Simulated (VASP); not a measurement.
A run of VASP 6.6.1 is set up as follows.

Contents of INCAR:

```
  ALGO = Normal
  DIPOL = 0.5 0.5 0.500
  EDIFF = 1E-6
  ENCUT = 400
  GGA = PS
  GGA_COMPAT = F
  IDIPOL = 3
  ISIF = 2
  ISMEAR = 0
  LASPH = T
  LCHARG = T
  LDIPOL = T
  LELF = T
  LREAL = F
  LVACPOTAV = T
  LVHAR = T
  LWAVE = F
  NBANDS = 56
  NELM = 120
  NELMDL = -8
  PREC = Accurate
  SIGMA = 0.1
```

The input KPOINTS:

```
k-points
0
Gamma
  10 10 1
```

File POSCAR:

```
Te2Pt
1.0
    4.0463346232      0.0000000003      0.0000000000
   -2.0231673118      3.5042285757      0.0000000000
    0.0000000000      0.0000000000     34.1010137870
Te Pt
8 4
Direct
    0.6666666667      0.3333333333      0.2347837701
    0.3333333333      0.6666666667      0.3132895188
    0.6666666667      0.3333333333      0.3852799726
    0.3333333333      0.6666666667      0.4642343123
    0.6666666667      0.3333333333      0.5357656881
    0.3333333333      0.6666666667      0.6147200308
    0.6666666667      0.3333333333      0.6867104806
    0.3333333333      0.6666666667      0.7652162255
    0.0000000000      0.0000000000      0.2745217559
    0.0000000000      0.0000000000      0.4246696251
    0.0000000000      0.0000000000      0.5753303774
    0.0000000000      0.0000000000      0.7254782427
```

Potentials or basis: VASP PAW PBE potentials, release 64 (Te, Pt).

Launch:

```bash
$ cat potpaw_PBE.64/Te/POTCAR potpaw_PBE.64/Pt/POTCAR > POTCAR
$ mpirun -np 1 vasp_std > vasp.out
```

Problem. What does it give for the band gap on the k mesh?

Solution. Zero (bands 44 and 45 overlap by 1.15 eV).

Problem. Predict the largest force.

Solution. 0.009 eV/Å.

Forces on the atoms (eV/Å):
```
Te   0.000  0.000 -0.009
Te   0.000  0.000  0.009
Te   0.000  0.000  0.008
Te   0.000  0.000  0.000
Te   0.000  0.000  0.000
Te   0.000  0.000 -0.008
Te   0.000  0.000 -0.009
Te   0.000  0.000  0.009
Pt   0.000  0.000 -0.004
Pt   0.000  0.000  0.007
Pt   0.000  0.000 -0.007
Pt   0.000  0.000  0.004
```

Caveat: the PAW data sets were made with another functional, which shifts forces and pressure a little; spin-orbit coupling is left out, which moves the levels of the heavy elements.

The PBEsol single point behind this (12 atoms in its input) took 17 min on one MPI rank of virtual AMD Turin. The host was shared with other jobs.
